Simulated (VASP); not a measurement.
## BiO: single point with PBEsol

The system is BiO.

```
Bi O
1.0
     2.00990    1.16042    3.12233
    -2.00990    1.16042    3.12233
     0.00000   -2.32083    3.12233
Bi O
1 1
Direct
  0.00727 0.00727 0.00727
  0.26773 0.26773 0.26773
```

This cell differs from its parent crystal: strain +0.0050 x Voigt [1, 1, 0, 0, 0, 0].

```json
{
 "Program": "VASP 6.6.1",
 "Task": "single point",
 "Functional": "PBEsol",
 "Potentials or basis": "VASP PAW PBE potentials, release 64 (Bi_d, O)",
 "Cutoff": "520 eV",
 "k mesh": "15 × 15 × 15",
 "Occupations": "gaussian, width 0.15 eV",
 "Spin": "no spin polarisation",
 "Dipole correction": "no",
 "Further INCAR settings": "ALGO = Normal; EDIFF = 1e-07; NBANDS = 18"
}
```

The pressure is -3.7 GPa and the largest force is 0.028 eV/Å.

Forces on the atoms (eV/Å):
```
Bi   0.000  0.000  0.028
O    0.000  0.000 -0.028
```

Stress tensor (GPa, compression positive):
```
-3.75  0.00  0.00
 0.00 -3.75  0.00
 0.00  0.00 -3.51
```

Levels at points of the mesh, in eV from the Fermi level:
```
           k point  band 6  band 7  band 8  band 9  band 10  band 11  band 12  band 13  band 14  band 15
(0.00, 0.00, 0.00)  -19.49  -10.34   -4.31   -4.31    -4.06     2.03     2.03     2.40     5.23     9.85
```

It took 5 min on 1 thread of Intel(R) Xeon(R) Platinum 8259CL CPU @ 2.50GHz (Skylake/Cascade Lake), on a shared host, peak memory 0.37 GiB.

Caveat: the cell differs from its parent crystal (strain +0.0050 x Voigt [1, 1, 0, 0, 0, 0]); the PAW data sets were made with another functional, which shifts forces and pressure a little; spin-orbit coupling is left out, which moves the levels of the heavy elements; an odd number of electrons without spin polarisation forces a metal; a magnetic or distorted state may lie lower.
